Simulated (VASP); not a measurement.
# SnO2 (R-3m) in VASP: single point with HSE06

Aim: the single point of SnO2 with HSE06.

Everything below comes from runs of VASP 6.6.1. Logs are shortened: lines on timing, memory, paths and dates and some standing lists are left out, and cuts for length are marked.

## (1) The cell of the first run

The structure is trigonal, space group R-3m (No. 166). Conventional cell: a = 3.583 Å, b = 3.583 Å, c = 9.081 Å, α = 90.00°, β = 90.00°, γ = 120.00°. Sn (site symmetry -3m) has 8 O at 2.20 to 2.27 Å within 2.9 Å. O (site symmetry 3m) has 4 Sn at 2.20 to 2.27 Å and 6 O at 2.56 to 2.57 Å within 2.9 Å.

## (2) Single point, HSE06 (strain along [111] +3.5%)

The input, POSCAR:

```
SnO2
1.0
    0.0586075359      2.5920745063      2.5920745063
    2.5920745063      0.0586075359      2.5920745063
    2.5920745063      2.5920745063      0.0586075359
Sn O
1 2
Direct
    0.0000000000      0.0000000000      0.0000000000
    0.2497762020      0.2497762020      0.2497762020
    0.7502237980      0.7502237980      0.7502237980
```

The input, INCAR.step1:

```
ALGO = Normal
EDIFF = 1E-5
ENCUT = 520
GGA = PE
ISIF = 2
ISMEAR = -1
KPAR = 2
LASPH = True
LREAL = False
LWAVE = True
NBANDS = 20
NELM = 100
PREC = Accurate
SIGMA = 0.02
```

The input, INCAR.step2:

```
ALGO = Normal
EDIFF = 1E-6
ENCUT = 520
GGA = PE
HFSCREEN = 0.2079
ISIF = 2
ISMEAR = -1
ISTART = 1
KPAR = 2
LASPH = True
LCHARG = True
LHFCALC = True
LREAL = False
LVHAR = True
LWAVE = False
NBANDS = 20
NELM = 100
PREC = Accurate
PRECFOCK = Normal
SIGMA = 0.02
```

The input, KPOINTS:

```
k-points
0
Gamma
  6 6 6
```

Potentials or basis: VASP PAW PBE potentials, release 64 (Sn_d, O).

Launch:

```bash
> cat potpaw_PBE.64/Sn_d/POTCAR potpaw_PBE.64/O/POTCAR > POTCAR
> cp INCAR.step1 INCAR
> mpirun -np 2 vasp_std > vasp.out
> cp INCAR.step2 INCAR
> mpirun -np 2 vasp_std > vasp.out
```

OUTCAR:

```text
EDIFF = 1E-6
   ENCUT = 520
   GGA = PE
   HFSCREEN = 0.2079
   ISIF = 2
   ISMEAR = -1
   ISTART = 1
   LASPH = True
   LHFCALC = True
   LREAL = False
   NELM = 100
   PREC = Accurate
   PRECFOCK = Normal

 ion  position               nearest neighbor table
   1  0.000  0.000  0.000-   3 2.20   3 2.20   2 2.20   2 2.20   3 2.20   2 2.20   3 2.27   2 2.27

   2  0.250  0.250  0.250-   1 2.20   1 2.20   1 2.20   1 2.27
   3  0.750  0.750  0.750-   1 2.20   1 2.20   1 2.20   1 2.27

  LATTYP: Found a trigonal (rhomboedric) cell.
 ALAT       =     3.6662153968
 COS(alpha) =     0.5224767306

  Lattice vectors:

 A1 = (   0.0586075359,   2.5920745063,   2.5920745063)
 A2 = (   2.5920745063,   0.0586075359,   2.5920745063)
 A3 = (   2.5920745063,   2.5920745063,   0.0586075359)

Analysis of symmetry for initial positions (statically):
=====================================================================
 Subroutine PRICEL returns:
 Original cell was already a primitive cell.

 Routine SETGRP: Setting up the symmetry group for a
 trigonal (rhombohedral) supercell.

 Subroutine GETGRP returns: Found 12 space group operations
 (whereof 12 operations were pure point group operations)
 out of a pool of 12 trial point group operations.

The static configuration has the point symmetry D_3d.

Analysis of symmetry for dynamics (positions and initial velocities):
=====================================================================
 Subroutine PRICEL returns:
 Original cell was already a primitive cell.

 Routine SETGRP: Setting up the symmetry group for a
 trigonal (rhombohedral) supercell.

 Subroutine GETGRP returns: Found 12 space group operations
 (whereof 12 operations were pure point group operations)
 out of a pool of 12 trial point group operations.

The dynamic configuration has the point symmetry D_3d.

 Subroutine INISYM returns: Found 12 space group operations
 (whereof 12 operations are pure point group operations),
 and found     1 'primitive' translations

----------------------------------------------------------------------------------------

                                     Primitive cell

  volume of cell :      33.6504

  direct lattice vectors                    reciprocal lattice vectors
[... 91 lines left out ...]
   EDIFFG = 0.1E-04   stopping-criterion for IOM
   NSW    =      0    number of steps for IOM
   IBRION =     -1    ionic relax: 0-MD 1-quasi-New 2-CG
   NFREE  =      0    steps in history (QN), initial steepest desc. (CG)
   ISIF   =      2    stress and relaxation
   ISYM   =      3    0-nonsym 1-usesym 2-fastsym
   POTIM  = 0.5000    time-step for ionic-motion
   TEBEG  =    0.0;   TEEND  =   0.0 temperature during run
   PSTRESS=    0.0 pullay stress
   NELECT =      26.0000    total number of electrons
   NUPDOWN=      -1.0000    fix difference up-down
   EMIN   =  10.00;   EMAX   =-10.00  energy-range for DOS
   EFERMI =   0.00;   METHOD = LEGACY
   ISMEAR =    -1;   SIGMA  =   0.02  broadening in eV -4-tet -1-fermi 0-gaus
   EFERMI_NEDOS =   21; number of points for ismear=-14 and -15
   IALGO  =     38    algorithm
   IMIX   =      1    mixing-type and parameters
     AMIX     =   0.40;   BMIX     =  1.00
     AMIX_MAG =   1.60;   BMIX_MAG =  1.00
  volume/ion in A,a.u.               =      11.22        75.69
  Fermi-wavevector in a.u.,A,eV,Ry     =   1.502228  2.838800 30.704122  2.256689
  Thomas-Fermi vector in A             =   2.613496
   LORBIT       =      0    0 simple, 1 ext, 2 COOP (PROOUT), +10 PAW based schemes
   GGA     = PE    functional components
   LHFCALC =     T    Hartree Fock is set to
   PRECFOCK=normal    Normal, Fast or Accurate (Low or Medium for compatibility)
   ENCUT4O =  -1.0   cutoff for four orbital integrals eV
   NKREDX  =     1    reduce k-point grid by
   NKREDY  =     1    reduce k-point grid by
   NKREDZ  =     1    reduce k-point grid by
   AEXX    =    0.2500 exact exchange contribution
   HFSCREEN=    0.2079 screening length (either q_TF or 0.3 A-1)
   HFSCREENC=   0.2079 screening length for correlation (either q_TF or 0.3 A-1)
   ENCUTFOCK=  -1.0 apply spherical cutoff to Coloumb kernel
   IVDW    =     0    specifies the selected vdW correction
   LEPSILON=     F    determine dielectric tensor
   LRPA    =     F    only Hartree local field effects (RPA)
 non-spin polarized calculation
  energy-cutoff  :      520.00
  volume of cell :       33.65
 maximum number of plane-waves:       932
  NGX = 24; NGY = 24; NGZ = 24

 number of electron      25.9999988 magnetization

 Free energy of the ion-electron system (eV)
  ---------------------------------------------------
  ext. energy  EPLUGINS =         0.00000000
  ---------------------------------------------------
  free energy    TOTEN  =       -22.74174542 eV

  energy without entropy =      -22.74174542  energy(sigma->0) =      -22.74174542

 E-fermi :   7.0099     XC(G=0):  -9.6056

 val. band max:        6.4602685103   @ k =  -0.3333   0.5000   0.1667
 cond. band min:       7.7920651091   @ k =   0.0000   0.0000   0.0000
 fundamental gap:      1.3317965989
 Fermi energy:         7.0098852509

 k-point     1 :       0.0000    0.0000    0.0000
  band No.  band energies     occupation
      1     -15.7022      2.00000
      2     -15.6850      2.00000
      3     -15.6850      2.00000
      4     -15.5124      2.00000
      5     -15.5124      2.00000
      6     -14.6482      2.00000
[... 541 lines left out ...]
     19      25.4989      0.00000
     20      26.4289      0.00000

 [... further k-points ...]

------------------------ aborting loop because EDIFF is reached ----------------------------------------

  FORCE on cell =-STRESS in cart. coord.  units (eV):
  Direction    XX          YY          ZZ          XY          YZ          ZX
  --------------------------------------------------------------------------------------
  -------------------------------------------------------------------------------------
  Total       -1.8541863     -1.8541863     -1.8541863      0.0176201      0.0176201      0.0176201
  in kB      -88.2823260    -88.2823260    -88.2823260      0.8389337      0.8389337      0.8389337
  external PRESSURE =     -88.2823260 kB  Pullay stress =       0.0000000 kB

 VOLUME and BASIS-vectors are now :
 -----------------------------------------------------------------------------
  energy-cutoff  :      520.00
  volume of cell :       33.65
      direct lattice vectors                 reciprocal lattice vectors
     0.058607536  2.592074506  2.592074506    -0.199564229  0.195151792  0.195151792
     2.592074506  0.058607536  2.592074506     0.195151792 -0.199564229  0.195151792
     2.592074506  2.592074506  0.058607536     0.195151792  0.195151792 -0.199564229

 POSITION                                       TOTAL-FORCE (eV/Angst)
 -----------------------------------------------------------------------------------
      0.00000      0.00000      0.00000         0.000000      0.000000     -0.000000
      1.30952      1.30952      1.30952         0.014939      0.014939      0.014939
      3.93324      3.93324      3.93324        -0.014939     -0.014939     -0.014939
 -----------------------------------------------------------------------------------
    total drift:                               -0.000007     -0.000002     -0.000008

  FREE ENERGIE OF THE ION-ELECTRON SYSTEM (eV)
  ---------------------------------------------------
  free  energy   TOTEN  =       -22.7417454229 eV

  energy  without entropy=      -22.7417454229  energy(sigma->0) =      -22.74174542
```

Wall time 1.6 h (2 MPI ranks of Intel Xeon Platinum 8259CL at 2.50GHz (Skylake/Cascade Lake), shared host); peak memory 0.28 GiB.

What came out:

```
Free energy            : -22.7417 eV
Pressure               : -8.8 GPa
Largest force          : 0.026 eV/Å
Band gap on the k mesh : 1.33 eV (least direct gap 2.56 eV)
```

Forces on the atoms (eV/Å):
```
Sn   0.000  0.000  0.000
O    0.015  0.015  0.015
O   -0.015 -0.015 -0.015
```

Levels at points of the mesh, in eV from the valence-band top:
| k point | band 11 | band 12 | band 13 | band 14 | band 15 | band 16 |
| --- | --- | --- | --- | --- | --- | --- |
| (0.00, 0.00, 0.00) | -1.46 | -1.46 | -1.23 | 1.33 | 8.21 | 8.93 |
| (0.50, 0.00, 0.00) | -3.46 | -2.26 | -2.19 | 6.33 | 9.68 | 11.79 |
| (0.50, 0.50, 0.00) | -0.21 | -0.15 | -0.10 | 4.69 | 8.65 | 11.62 |
| (0.50, 0.50, 0.50) | -3.41 | -2.15 | -2.15 | 6.17 | 9.42 | 12.13 |

Caveat: the cell differs from its parent crystal (strain along [111] +3.5%); the cell stands under tension; the structure was generated, so it needn't be the stable form of SnO2; the PAW data sets were made with another functional, which shifts forces and pressure a little; spin-orbit coupling is left out, which moves the levels of the heavy elements.
